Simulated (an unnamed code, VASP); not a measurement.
# SnO2 in VASP and in the unnamed code

```
Sn O
1.0
     4.76866    0.00000    0.00000
     0.00000    4.77007    0.00000
     0.00000    0.00000    3.14774
Sn O
2 4
Direct
  0.50000 0.50000 0.50000
  0.00000 0.00000 0.00000
  0.30621 0.30635 0.00000
  0.80621 0.19365 0.50000
  0.19379 0.80635 0.50000
  0.69379 0.69365 0.00000
```

Change from the starting cell: strain along c alone, the other axes held, atoms relaxed: -2.0 %.

Alike in both runs: task relaxation of the atoms; functional PBEsol; k mesh 6 × 6 × 8; occupations gaussian, width 0.02 eV; no spin polarisation.

```csv
,VASP,unnamed code
version,VASP 6.6.1,unnamed code
potentials or method,"VASP PAW PBE potentials, release 64 (Sn_d, O)","scalar-relativistic, plane waves, PAW"
plane-wave cutoff (eV),520,420
valence electrons in the cell,52,52
```

VASP gave:

```
gap on the k mesh at the Fermi level, each at its own relaxed structure (eV) : 1.18
```

Question: What did the unnamed code give for the same quantities?

Answer: gap on the k mesh at the Fermi level, each at its own relaxed structure (eV): 1.19.

VASP's potentials were made for PBE, not for PBEsol. The unnamed code's warnings: stress scf threshold loose.

Run times:

|  | VASP | unnamed code |
| --- | --- | --- |
| wall time | not given | 20 s |
| run on | 2 cores (one MPI rank each) | 1 thread |
| processor | AMD EPYC 9R45 (Zen 5) | Arm Neoverse V2 |
| launch command | `mpirun -np 2 vasp_std > vasp.out` | `dft run input.yaml --threads 1 --pin off --max-ram 2560MiB --backend cpu --events-out ev --progress --plain --runs-dir out` |

Each run was timed once on a host shared with other jobs, which can slow it. The unnamed code's time covers its whole relaxation, of 3 steps. The unnamed code was a development build. These times show the scale of the cost.
